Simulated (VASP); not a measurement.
Set up this calculation in VASP 6.6.1, as the native input.

| Property | Result |
| --- | --- |
| Task | single point |
| Functional | PBEsol |
| Potentials or basis | VASP PAW PBE potentials, release 64 (Sn_d, O) |
| Cutoff | 520 eV |
| k mesh | 8 × 6 × 8 |
| Occupations | gaussian, width 0.05 eV |
| Spin | no spin polarisation |
| Dipole correction | no |
| Further INCAR settings | ALGO = Normal; EDIFF = 1e-07; NBANDS = 28 |

The structure of SnO lies in POSCAR:

```
SnO
1.0
    3.6886118769      0.0000000000      0.0000000000
    0.0000000000      6.3467960229      0.0000000000
    0.0000000000      0.0000000000      3.8941648049
Sn O
2 2
Direct
    0.0000000000      0.2337892808      0.5261742991
    0.5000000000      0.7662107192      0.0261742991
    0.0000000000      0.8853564082      0.7238267009
    0.5000000000      0.1146435918      0.2238267009
```

This cell differs from its parent crystal: strain +0.1125 x Voigt [1, 1, 0, 0, 0, 0].

The input as run:

INCAR

```
SYSTEM = SnO
PREC = Accurate
ENCUT = 520
EDIFF = 1E-7
ISMEAR = 0
SIGMA = 0.05
LREAL = .False.
LASPH = .True.
NELM = 80
ALGO = Normal
ISIF = 2
LWAVE = .False.
LCHARG = .False.
GGA = PS
NBANDS = 28
```

KPOINTS

```
Automatic mesh
0
Gamma
  8 6 8
  0 0 0
```

Potentials or basis: VASP PAW PBE potentials, release 64 (Sn_d, O).

The run is started by

```console
$ cat potpaw_PBE.64/Sn_d/POTCAR potpaw_PBE.64/O/POTCAR > POTCAR
$ mpirun -np 1 vasp_std > vasp.out
```

Results of the run:

```yaml
Pressure: -12.8 GPa
Largest_force: 2.495 eV/Å
Band_gap_on_the_k_mesh: 1.35 eV (least direct gap 2.04 eV)
```

Caveat: the cell differs from its parent crystal (strain +0.1125 x Voigt [1, 1, 0, 0, 0, 0]); the stress differs along the axes, from -16 to -8 GPa; the PAW data sets were made with another functional, which shifts forces and pressure a little; spin-orbit coupling is left out, which moves the levels of the heavy elements.

It took 98 s on 1 thread of AMD EPYC 9R45 96-Core Processor (Zen 5) (shared host), peak memory 0.3 GiB.
